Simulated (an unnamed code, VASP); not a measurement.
**La in VASP and in the unnamed code**

```
CELL_PARAMETERS angstrom
-2.12638 2.12638 2.12638
2.12638 -2.12638 2.12638
2.12638 2.12638 -2.12638
ATOMIC_POSITIONS crystal
La 0.00000 0.00000 0.00000
```

Alike in both runs: task single point; functional r2SCAN; k mesh 12 × 12 × 12; occupations fermi-dirac, width 0.1 eV; no spin polarisation.

|  | VASP | unnamed code |
| --- | --- | --- |
| version | VASP 6.6.1 | unnamed code |
| potentials or method | VASP PAW PBE potentials, release 64 (La) | plane waves (500 eV) with PAW, scalar-relativistic |
| plane-wave cutoff (eV) | 520 | 500 |
| valence electrons in the cell | 11 | 11 |

```tsv
	VASP	unnamed code	unnamed code less VASP
pressure (GPa)	0.0	0.0	-0.03
```

VASP's potentials were made for PBE, not for r2SCAN.

Spin-orbit coupling is off throughout.

Run times:

|  | VASP | unnamed code |
| --- | --- | --- |
| wall time | not given | 5.6 s |
| run on | 1 core | 1 thread |
| processor | Intel Xeon Platinum 8488C (Sapphire Rapids) | Intel Xeon Platinum 8259CL (Skylake/Cascade Lake) |
| launch command | `mpirun -np 1 vasp_std > vasp.out` | `dft run input.yaml --threads 1 --pin off --max-ram 3584MiB --backend cpu --events-out ev --progress --plain --runs-dir out` |

Each run was timed once on a host shared with other jobs, which can slow it. A run may also have computed things that aren't shown. The unnamed code was a development build. These times show the scale of the cost.
